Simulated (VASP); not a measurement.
# Te (Pm-3m) in VASP: further runs

Runs on Te. Level: r2SCAN. Tasks: single point, relaxation of cell and atoms.

Everything below comes from runs of VASP 6.6.1. Logs are shortened: lines on timing, memory, paths and dates and some standing lists are left out, and cuts for length are marked.

### Step 1. The cell of the first run

The structure is cubic, space group Pm-3m (No. 221). Conventional cell: a = 3.196 Å, b = 3.196 Å, c = 3.196 Å, α = 90.00°, β = 90.00°, γ = 90.00°. Within 4.2 Å of Te (site symmetry m-3m) lie 6 Te at 3.20 Å.

This isn't the form of Te at room conditions, which is trigonal, of chains.

### Step 2. Single point, r2SCAN

POSCAR

```
Te
1.0
    3.1955373372      0.0000000000      0.0000000000
    0.0000000000      3.1955373372      0.0000000000
    0.0000000000      0.0000000000      3.1955373372
Te
1
Direct
    0.0000000000      0.0000000000      0.0000000000
```

INCAR.step1

```
SYSTEM = Te
PREC = Accurate
ENCUT = 550
ISMEAR = -1
SIGMA = 0.1
LREAL = .FALSE.
LASPH = .TRUE.
NELM = 120
NBANDS = 9
GGA = PE
ALGO = Normal
EDIFF = 1E-5
LWAVE = .TRUE.
LCHARG = .FALSE.
GGA_COMPAT = .FALSE.
```

INCAR.step2

```
SYSTEM = Te
PREC = Accurate
ENCUT = 550
EDIFF = 1E-6
ISMEAR = -1
SIGMA = 0.1
LREAL = .FALSE.
LASPH = .TRUE.
NELM = 120
ALGO = Normal
ISIF = 2
LWAVE = .FALSE.
LCHARG = .FALSE.
METAGGA = R2SCAN
LMIXTAU = .TRUE.
NBANDS = 9
ISTART = 1
GGA_COMPAT = .FALSE.
```

KPOINTS

```
regular mesh
0
G
  8 8 8
  0 0 0
```

Potentials or basis: VASP PAW PBE potentials, release 64 (Te).

Command:

```
$ cat potpaw_PBE.64/Te/POTCAR > POTCAR
$ cp INCAR.step1 INCAR
$ mpirun -np 1 vasp_std > vasp.out
$ cp INCAR.step2 INCAR
$ mpirun -np 1 vasp_std > vasp.out
```

OUTCAR:

```text
SYSTEM = Te
   PREC = Accurate
   ENCUT = 550
   EDIFF = 1E-6
   ISMEAR = -1
   LREAL = .FALSE.
   LASPH = .TRUE.
   NELM = 120
   ISIF = 2
   METAGGA = R2SCAN
   ISTART = 1

 ion  position               nearest neighbor table
   1  0.000  0.000  0.000-

  LATTYP: Found a simple cubic cell.
 ALAT       =     3.1955373372

  Lattice vectors:

 A1 = (   3.1955373372,   0.0000000000,   0.0000000000)
 A2 = (   0.0000000000,   3.1955373372,   0.0000000000)
 A3 = (   0.0000000000,   0.0000000000,   3.1955373372)

Analysis of symmetry for initial positions (statically):
=====================================================================
 Subroutine PRICEL returns:
 Original cell was already a primitive cell.

 Routine SETGRP: Setting up the symmetry group for a
 simple cubic supercell.

 Subroutine GETGRP returns: Found 48 space group operations
 (whereof 48 operations were pure point group operations)
 out of a pool of 48 trial point group operations.

The static configuration has the point symmetry O_h .

Analysis of symmetry for dynamics (positions and initial velocities):
=====================================================================
 Subroutine PRICEL returns:
 Original cell was already a primitive cell.

 Routine SETGRP: Setting up the symmetry group for a
 simple cubic supercell.

 Subroutine GETGRP returns: Found 48 space group operations
 (whereof 48 operations were pure point group operations)
 out of a pool of 48 trial point group operations.

The dynamic configuration has the point symmetry O_h .

 Subroutine INISYM returns: Found 48 space group operations
 (whereof 48 operations are pure point group operations),
 and found     1 'primitive' translations

----------------------------------------------------------------------------------------

                                     Primitive cell

  volume of cell :      32.6311

  direct lattice vectors                    reciprocal lattice vectors
     3.195537337  0.000000000  0.000000000     0.312936416  0.000000000  0.000000000
     0.000000000  3.195537337  0.000000000     0.000000000  0.312936416  0.000000000
     0.000000000  0.000000000  3.195537337     0.000000000  0.000000000  0.312936416

  length of vectors
     3.195537337  3.195537337  3.195537337     0.312936416  0.312936416  0.312936416

  position of ions in fractional coordinates (direct lattice)
     0.000000000  0.000000000  0.000000000

  ion indices of the primitive-cell ions
   primitive index   ion index
                 1           1

----------------------------------------------------------------------------------------

 KPOINTS: regular mesh

Automatic generation of k-mesh.
 Grid dimensions read from file:
 generate k-points for:    8    8    8

 Generating k-lattice:

  Cartesian coordinates                     Fractional coordinates (reciprocal lattice)
     0.039117052  0.000000000  0.000000000     0.125000000  0.000000000  0.000000000
     0.000000000  0.039117052  0.000000000     0.000000000  0.125000000  0.000000000
     0.000000000  0.000000000  0.039117052     0.000000000  0.000000000  0.125000000

  Length of vectors
     0.039117052  0.039117052  0.039117052

  Shift w.r.t. Gamma in fractional coordinates (k-lattice)
     0.000000000  0.000000000  0.000000000

 Subroutine IBZKPT returns following result:
 ===========================================

 Found     35 irreducible k-points:

 Following reciprocal coordinates:
            Coordinates               Weight
  0.000000  0.000000  0.000000      1.000000
  0.125000  0.000000  0.000000      6.000000
  0.250000  0.000000  0.000000      6.000000
  0.375000  0.000000  0.000000      6.000000
  0.500000  0.000000  0.000000      3.000000
  0.125000  0.125000  0.000000     12.000000
[... 16 lines left out ...]
  0.375000  0.375000  0.125000     24.000000
  0.500000  0.375000  0.125000     24.000000
 [... further k-points ...]
   k-points           NKPTS =     35   k-points in BZ     NKDIM =     35   number of bands    NBANDS=      9
   number of dos      NEDOS =    301   number of ions     NIONS =      1
   total plane-waves  NPLWV =  13824
   dimension x,y,z NGX =    24 NGY =   24 NGZ =   24
   dimension x,y,z NGXF=    48 NGYF=   48 NGZF=   48
   ions per type =               1
   NGX,Y,Z   is equivalent  to a cutoff of  12.49, 12.49, 12.49 a.u.
   NGXF,Y,Z  is equivalent  to a cutoff of  24.97, 24.97, 24.97 a.u.
 SYSTEM =  Te
   PREC   = accura    normal or accurate (medium, high low for compatibility)
   ISTART =      1    job   : 0-new  1-cont  2-samecut
   ICHARG =      0    charge: 1-file 2-atom 10-const
   ISPIN  =      1    spin polarized calculation?
   LNONCOLLINEAR =      F non collinear calculations
   LSORBIT =      F    spin-orbit coupling
   LASPH  =      T    aspherical Exc in radial PAW
   ENCUT  =  550.0 eV  40.42 Ry    6.36 a.u.   6.11  6.11  6.11*2*pi/ulx,y,z
   NELM   =    120;   NELMIN=  2; NELMDL=  0     # of ELM steps
   EDIFF  = 0.1E-05   stopping-criterion for ELM
   LREAL  =      F    real-space projection
   EDIFFG = 0.1E-04   stopping-criterion for IOM
   NSW    =      0    number of steps for IOM
   IBRION =     -1    ionic relax: 0-MD 1-quasi-New 2-CG
   NFREE  =      0    steps in history (QN), initial steepest desc. (CG)
   ISIF   =      2    stress and relaxation
   ISYM   =      2    0-nonsym 1-usesym 2-fastsym
   POTIM  = 0.5000    time-step for ionic-motion
   TEBEG  =    0.0;   TEEND  =   0.0 temperature during run
   PSTRESS=    0.0 pullay stress
   NELECT =       6.0000    total number of electrons
   NUPDOWN=      -1.0000    fix difference up-down
   EMIN   =  10.00;   EMAX   =-10.00  energy-range for DOS
   EFERMI =   0.00;   METHOD = LEGACY
   ISMEAR =    -1;   SIGMA  =   0.10  broadening in eV -4-tet -1-fermi 0-gaus
   EFERMI_NEDOS =   21; number of points for ismear=-14 and -15
   IALGO  =     38    algorithm
   IMIX   =      4    mixing-type and parameters
     AMIX     =   0.40;   BMIX     =  1.00
     AMIX_MAG =   1.60;   BMIX_MAG =  1.00
  volume/ion in A,a.u.               =      32.63       220.21
  Fermi-wavevector in a.u.,A,eV,Ry     =   0.930925  1.759193 11.791099  0.866621
  Thomas-Fermi vector in A             =   2.057364
   LORBIT       =      0    0 simple, 1 ext, 2 COOP (PROOUT), +10 PAW based schemes
   METAGGA = R2SCAN    functional components
   LHFCALC =     F    Hartree Fock is set to
   AEXX    =    0.0000 exact exchange contribution
   IVDW    =     0    specifies the selected vdW correction
   LEPSILON=     F    determine dielectric tensor
   LRPA    =     F    only Hartree local field effects (RPA)
 non-spin polarized calculation
  energy-cutoff  :      550.00
  volume of cell :       32.63
 maximum number of plane-waves:       972
   NGX = 13   NGY = 13   NGZ = 13

 number of electron       6.0000001 magnetization

 Free energy of the ion-electron system (eV)
  ---------------------------------------------------
  ext. energy  EPLUGINS =         0.00000000
  ---------------------------------------------------
  free energy    TOTEN  =       -25.34462111 eV

  energy without entropy =      -25.32624211  energy(sigma->0) =      -25.33543161

 E-fermi :   6.4295     XC(G=0):  -9.7555

 val. band max:        6.3309929107   @ k =   0.1250   0.1250   0.1250
 cond. band min:       6.4816184079   @ k =   0.2500   0.1250   0.0000
 fundamental gap:      0.1506254972
 Fermi energy:         6.4295341722

 k-point     1 :       0.0000    0.0000    0.0000
  band No.  band energies     occupation
      1      -7.8692      2.00000
      2       7.6064      0.00002
      3       7.6064      0.00002
      4       7.6064      0.00002
      5      12.7262      0.00000
      6      12.7262      0.00000
      7      13.5845      0.00000
      8      24.6186      0.00000
      9      24.6186      0.00000

 k-point     2 :       0.1250    0.0000    0.0000
  band No.  band energies     occupation
      1      -7.6760      2.00000
      2       5.8071      1.99605
      3       7.7789      0.00000
      4       7.7789      0.00000
      5      12.9013      0.00000
      6      13.4403      0.00000
      7      15.2547      0.00000
      8      22.3171      0.00000
      9      22.3171      0.00000

 k-point     3 :       0.2500    0.0000    0.0000
  band No.  band energies     occupation
      1      -7.1347      2.00000
      2       3.1062      2.00000
      3       8.2400      0.00000
      4       8.2400      0.00000
      5      13.4013      0.00000
      6      14.1134      0.00000
      7      18.7214      0.00000
      8      19.9160      0.00000
      9      19.9160      0.00000

 k-point     4 :       0.3750    0.0000    0.0000
  band No.  band energies     occupation
      1      -6.4214      2.00000
      2       0.9650      2.00000
      3       8.7886      0.00000
      4       8.7886      0.00000
      5      14.0976      0.00000
      6      15.1692      0.00000
      7      18.1743      0.00000
      8      18.1743      0.00000
      9      18.4686      0.00000
[... 205 lines left out ...]
 k-point    22 :       0.5000    0.2500    0.1250
  band No.  band energies     occupation
      1      -5.0799      2.00000
      2       0.9337      2.00000
      3       4.9164      2.00000
      4       8.0735      0.00000
      5      11.6715      0.00000
      6      15.1377      0.00000
      7      17.8484      0.00000
      8      19.1724      0.00000
      9      21.9234      0.00000

 k-point    23 :       0.3750    0.3750    0.1250
  band No.  band energies     occupation
      1      -4.7418      2.00000
      2       2.3601      2.00000
      3       2.5203      2.00000
      4       8.3494      0.00000
      5      10.5182      0.00000
      6      16.2970      0.00000
      7      16.8103      0.00000
      8      18.7780      0.00000
      9      22.0031      0.00000

 k-point    24 :       0.5000    0.3750    0.1250
  band No.  band energies     occupation
      1      -4.3336      2.00000
      2       1.5413      2.00000
      3       2.7565      2.00000
      4       8.6471      0.00000
      5       9.7577      0.00000
      6      15.9004      0.00000
      7      17.0063      0.00000
      8      19.2297      0.00000
      9      21.1163      0.00000

 [... further k-points ...]
[... 5 lines left out ...]
  --------------------------------------------------------------------------------------
  -------------------------------------------------------------------------------------
  Total       -0.0085642     -0.0085642     -0.0085642     -0.0000000     -0.0000000     -0.0000000
  in kB       -0.4204985     -0.4204985     -0.4204985     -0.0000000     -0.0000000     -0.0000000
  external PRESSURE =      -0.4204985 kB  Pullay stress =       0.0000000 kB

 VOLUME and BASIS-vectors are now :
 -----------------------------------------------------------------------------
  energy-cutoff  :      550.00
  volume of cell :       32.63
      direct lattice vectors                 reciprocal lattice vectors
     3.195537337  0.000000000  0.000000000     0.312936416  0.000000000  0.000000000
     0.000000000  3.195537337  0.000000000     0.000000000  0.312936416  0.000000000
     0.000000000  0.000000000  3.195537337     0.000000000  0.000000000  0.312936416

 POSITION                                       TOTAL-FORCE (eV/Angst)
 -----------------------------------------------------------------------------------
      0.00000      0.00000      0.00000         0.000000      0.000000      0.000000
 -----------------------------------------------------------------------------------
    total drift:                               -0.000000      0.000000      0.000000

  FREE ENERGIE OF THE ION-ELECTRON SYSTEM (eV)
  ---------------------------------------------------
  free  energy   TOTEN  =       -25.3446211062 eV

  energy  without entropy=      -25.3262421052  energy(sigma->0) =      -25.33543161
```

Wall time 27 s (1 thread of Intel Xeon 8481C, shared host); peak memory 0.14 GiB.

What came out:

| Property | Result |
| --- | --- |
| Free energy | -25.3446 eV |
| Pressure | 0.0 GPa |
| Band gap on the k mesh | zero (bands 3 and 4 overlap by 5.91 eV) |

Caveat: the PAW data sets were made with another functional, which shifts forces and pressure a little; spin-orbit coupling is left out, which moves the levels of the heavy elements.

### Step 3. Single point, r2SCAN

This run uses another cell than the first one, of 27.16 Å³/atom.

POSCAR

```
Te
1.0
    3.0060209922      0.0000000000      0.0000000000
    0.0000000000      3.0060209922      0.0000000000
    0.0000000000      0.0000000000      3.0060209922
Te
1
Direct
    0.0000000000      0.0000000000      0.0000000000
```

INCAR.step1

```
PREC = Accurate
ENCUT = 550
ISMEAR = -1
SIGMA = 0.1
LREAL = False
LASPH = True
NELM = 120
NBANDS = 9
GGA = PE
ALGO = Normal
EDIFF = 1E-5
LWAVE = True
LCHARG = False
GGA_COMPAT = False
```

INCAR.step2

```
PREC = Accurate
ENCUT = 550
EDIFF = 1E-6
ISMEAR = -1
SIGMA = 0.1
LREAL = False
LASPH = True
NELM = 120
ALGO = Normal
ISIF = 2
LWAVE = False
LCHARG = False
METAGGA = R2SCAN
LMIXTAU = True
NBANDS = 9
ISTART = 1
GGA_COMPAT = False
```

KPOINTS

```
Automatic mesh
0
Gamma
  8 8 8
```

Potentials or basis: VASP PAW PBE potentials, release 64 (Te).

Command:

```
$ cat potpaw_PBE.64/Te/POTCAR > POTCAR
$ cp INCAR.step1 INCAR
$ mpirun -np 1 vasp_std > vasp.out
$ cp INCAR.step2 INCAR
$ mpirun -np 1 vasp_std > vasp.out
```

It took 19 s on 1 thread of Intel Xeon (Emerald Rapids), shared host; peak memory 0.14 GiB.

The run converged. Its results:

- Free energy: -25.1268 eV
- Pressure: 15.1 GPa
- Band gap on the k mesh: zero (bands 3 and 4 overlap by 7.43 eV)

Levels at points of the mesh, in eV from the Fermi level:
| k point | band 1 | band 2 | band 3 | band 4 | band 5 | band 6 | band 7 | band 8 |
| --- | --- | --- | --- | --- | --- | --- | --- | --- |
| (0.00, 0.00, 0.00) | -15.95 | 1.40 | 1.40 | 1.40 | 6.04 | 6.04 | 8.06 | 19.56 |
| (0.50, 0.00, 0.00) | -13.45 | -7.94 | 3.41 | 3.41 | 8.18 | 10.52 | 11.36 | 11.36 |
| (0.50, 0.50, 0.00) | -10.78 | -5.92 | -5.92 | 1.32 | 5.46 | 12.67 | 13.53 | 13.53 |
| (0.50, 0.50, 0.50) | -7.76 | -4.02 | -4.02 | -4.02 | 4.07 | 4.07 | 4.07 | 6.94 |

Caveat: the cell stands under pressure; the PAW data sets were made with another functional, which shifts forces and pressure a little; spin-orbit coupling is left out, which moves the levels of the heavy elements.

[end of part 1 of 2]

The gap in the log of VASP goes by the Fermi energy; the results here count the filled bands.